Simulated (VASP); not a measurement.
Input of a VASP 6.6.1 run:

File INCAR:

```
SYSTEM = Al
ALGO     = Normal         ! electronic algorithm
EDIFF    = 1E-6           ! SCF threshold, eV
ENCUT    = 500            ! plane-wave cutoff, eV
GGA      = PE             ! functional
GGA_COMPAT= .FALSE.      
ISIF     = 2              ! what is computed and relaxed
ISMEAR   = 0              ! smearing method
LASPH    = .TRUE.         ! aspherical terms in the spheres
LCHARG   = .FALSE.        ! write CHGCAR
LREAL    = .FALSE.        ! projectors in reciprocal space
LWAVE    = .FALSE.        ! write WAVECAR
NBANDS   = 14             ! bands
NELM     = 120            ! most SCF steps
PREC     = Accurate       ! precision mode
SIGMA    = 0.1            ! smearing width, eV
```

File KPOINTS:

```
k-points
0
G
  16 8 8
  0 0 0
```

POSCAR

```
Al
1.0
    2.7167012808      0.0000000000      0.0000000000
    0.0000000000      6.3710982049      0.0000000000
    0.0000000000      0.0000000000      6.3990184329
Al
4
Direct
    0.0000000000      0.2931202817      0.0000000000
    0.0000000000      0.7068797183      0.0000000000
    0.0000000000      0.0000000000      0.7061784450
    0.0000000000      0.0000000000      0.2938215550
```

Potentials or basis: VASP PAW PBE potentials, release 64 (Al).

The run is started by

```sh
$ cat potpaw_PBE.64/Al/POTCAR > POTCAR
$ mpirun -np 1 vasp_std > vasp.out
```

Question: Predict the pressure.

Answer: 0.0 GPa.

Question: Estimate the band gap on the k mesh.

Answer: Zero (bands 6 and 7 overlap by 1.59 eV).

Forces on the atoms (eV/Å):
```
Al   0.000  0.002  0.000
Al   0.000 -0.002  0.000
Al   0.000  0.000 -0.002
Al   0.000  0.000  0.002
```

The PBE single point behind this (4 atoms in its input) took 4.4 min of wall time on one MPI rank of Intel Xeon 8481C. The host was shared, so the time is rough.
